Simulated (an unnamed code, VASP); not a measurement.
## GaP in VASP and in the unnamed code

```
Ga P
1.0
     3.89332    0.00000    0.00000
     0.00000    5.50598    0.00000
     0.00000    0.00000   21.84000
Ga P
4 4
Cartesian
  0.0000 4.5656 8.4378
  1.9467 2.1995 9.8332
  0.0000 4.9525 12.0068
  1.9467 1.8125 13.4021
  1.9467 3.4297 7.7817
  0.0000 0.8173 9.9902
  1.9467 3.5703 11.8499
  0.0000 0.6767 14.0583
```

Alike in both runs: task single point; functional PBE; k mesh 8 × 6 × 1; occupations fermi-dirac, width 0.02 eV; no spin polarisation.

```csv
,VASP,unnamed code
version,VASP 6.6.1,unnamed code
potentials or method,"VASP PAW PBE potentials, release 64 (Ga_d, P)","PAW with the unnamed code's default frozen-core files, scalar-relativistic"
plane-wave cutoff (eV),520,420
valence electrons in the cell,72,72
```

VASP gave:

- gap on the k mesh at the Fermi level (eV): 1.37
- rms of the force components (eV/Å): 0.003

**Question.** Estimate the unnamed code's values.

**Answer.** gap on the k mesh at the Fermi level (eV): 1.38; rms of the force components (eV/Å): 0.001.

The unnamed code's warnings: structure snapped to symmetry.

Run times:

- unnamed code: 20 s of wall time on 3 threads of an AMD EPYC 9R45 (Zen 5), started by `dft run input.yaml --threads 3 --pin off --max-ram 8192MiB --backend cpu --events-out ev --progress --plain --runs-dir out`.

Each run was timed once on a host shared with other jobs, which can slow it. A run may also have computed things that aren't shown. The unnamed code was a development build.
